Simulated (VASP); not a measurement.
Here is a VASP 6.6.1 calculation.

Contents of INCAR:

```
SYSTEM = Fe
  PREC = Accurate
  ENCUT = 520
  EDIFF = 1E-6
  ISMEAR = 0
  SIGMA = 0.15
  LREAL = .False.
  LASPH = .True.
  NELM = 80
  ALGO = Fast
  ISIF = 2
  LWAVE = .False.
  LCHARG = .False.
  GGA = PS
  NBANDS = 15
```

KPOINTS

```
regular mesh
0
Gamma
  24 24 14
  0 0 0
```

POSCAR

```
Fe
1.0
    2.2303220253      0.0000000000      0.0000000000
   -1.1151610127      1.9315155325      0.0000000000
    0.0000000000      0.0000000000      4.5762757743
Fe
2
Direct
    0.3333333333      0.6666666667      0.2500000000
    0.6666666667      0.3333333333      0.7500000000
```

Potentials or basis: VASP PAW PBE potentials, release 64 (Fe).

The run is started by

```sh
$ cat potpaw_PBE.64/Fe/POTCAR > POTCAR
$ mpirun -np 1 vasp_std > vasp.out
```

**Question.** Predict the band gap on the k mesh.

**Answer.** Zero (band 8 reaches 7.90 eV, above the bottom of band 9 at 6.64 eV).

**Question.** What does it give for the pressure?

**Answer.** 20.2 GPa.

Stress tensor (GPa, compression positive):
```
 53.46   0.00   0.00
  0.00  53.46   0.00
  0.00   0.00 -46.30
```

Caveat: the PAW data sets were made with another functional, which shifts forces and pressure a little; the run has no spin polarisation. Spin polarisation is off, so any magnetic state and its effect on volume and gap are missing.

Run time: the PBEsol single point behind this (2 atoms in its input) took 68 s (wall time) on one MPI rank of AMD EPYC 9R45 (Zen 5). The host was shared with other jobs.
